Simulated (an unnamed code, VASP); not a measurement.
# One calculation of MgTi2N3, two programs

```
Mg Ti N
1.0
     3.13210    0.00000    0.00000
    -1.56605    2.71248    0.00000
     0.00000    0.00000    7.99522
Mg Ti N
1 2 3
Direct
  0.00000 0.00000 0.50000
  0.33333 0.66667 0.16470
  0.66667 0.33333 0.83530
  0.33333 0.66667 0.66500
  0.66667 0.33333 0.33500
  0.00000 0.00000 0.00000
```

Change from the starting cell: species swapped into the NaFe2O3 type (P-3m1, No. 164).

Alike in both runs: task relaxation of cell and atoms; functional PBE; k mesh 6 × 6 × 2; occupations gaussian, width 0.2 eV; collinear spin.

|  | VASP | unnamed code |
| --- | --- | --- |
| version | VASP 6.6.1 | unnamed code |
| potentials or method | VASP PAW PBE potentials, release 64 (Mg, Ti_sv, N) | scalar-relativistic, plane waves, PAW |
| plane-wave cutoff (eV) | 600 | 420 |
| valence electrons in the cell | 41 | 49 |

VASP gave:

```
gap on the k mesh at the Fermi level, each at its own relaxed structure (eV)  : none
net moment per atom (μB)                                                      : 0.00
relaxed volume (Å³/atom)                                                      : 9.77
relaxed length of the cell vector where the two differ most in proportion (Å) : 7.467
```

**Question.** What did the unnamed code give for the same quantities?

**Answer.** gap on the k mesh at the Fermi level, each at its own relaxed structure (eV): none; net moment per atom (μB): 0.00; relaxed volume (Å³/atom): 9.81; relaxed length of the cell vector where the two differ most in proportion (Å): 7.482.

A gap of «none» marks a metal or a gap that the smearing closes. VASP's potentials hold 41 valence electrons a cell and the unnamed code's 49, so a difference there can come from the potentials and not from the codes. The unnamed code's warnings: seeded moment not kept.

The k mesh is coarse, so the values compare programs but aren't converged.

How long it took:

- unnamed code: 22 s of wall time on 1 thread of an AMD EPYC 7R43 (Zen 3), started by `dft run input.yaml --threads 1 --pin off --max-ram 2560MiB --backend cpu --events-out ev --progress --plain --runs-dir out`.

Each time is that of a single run on a shared host, so it is rough. The unnamed code's time covers its whole relaxation, of 6 steps. The unnamed code was a development build. These times show the scale of the cost.
